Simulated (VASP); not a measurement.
Sn:

```xyz
1
Lattice="-1.7265 1.7755 2.3383 1.7265 -1.7755 2.3383 1.7265 1.7755 -2.3383" Properties=species:S:1:pos:R:3 pbc="T T T"
Sn    0.0000    0.0000    0.0000
```

| Quantity | Value |
| --- | --- |
| Program | VASP 6.6.1 |
| Task | relaxation of cell and atoms |
| Functional | r2SCAN |
| Dispersion | rVV10 |
| Potentials or basis | VASP PAW PBE potentials, release 64 (Sn_d) |
| Cutoff | 600 eV |
| k mesh | 11 × 11 × 11 |
| Occupations | fermi-dirac, width 0.05 eV |
| Spin | no spin polarisation |

At the start: pressure -2.9 GPa; volume 28.67 Å³/atom.

Where does the relaxation end?

Over 10 steps the energy falls by 19.1 meV/atom and the volume is 26.97 Å³/atom (-5.9 %); space group Immm (No. 71, to 0.1 Å) before, I4/mmm (No. 139, to 0.1 Å).

The path:
```csv
step,energy change (eV),largest force (eV/Å),pressure (GPa),volume (Å³)
1,0.0000,0.0000,-2.93,28.67
2,-0.0168,0.0000,0.90,26.55
3,-0.0177,0.0000,0.13,26.92
4,-0.0185,0.0000,0.10,26.94
5,-0.0188,0.0000,0.03,26.96
6,-0.0188,0.0000,0.04,26.95
7,-0.0189,0.0000,-0.03,26.98
8,-0.0190,0.0000,-0.19,27.05
9,-0.0191,0.0000,-0.08,27.01
10,-0.0191,0.0000,-0.01,26.97
```

Final structure:
```yaml
crystal:
  lattice:
    - [-1.70006, 1.70126, 2.33113]
    - [1.70006, -1.70126, 2.33113]
    - [1.70006, 1.70126, -2.33113]
  atoms:
    - { symbol: Sn, position: [0.00000, 0.00000, 0.00000] }
```

Caveat: the PAW data sets were made with another functional, which shifts forces and pressure a little.

Run time: the VASP run behind this took 24 min of wall time on one MPI rank of AMD EPYC 9R45 (Zen 5). Launch command: `mpirun -np 1 vasp_std > vasp.out`. The host was shared with other jobs.
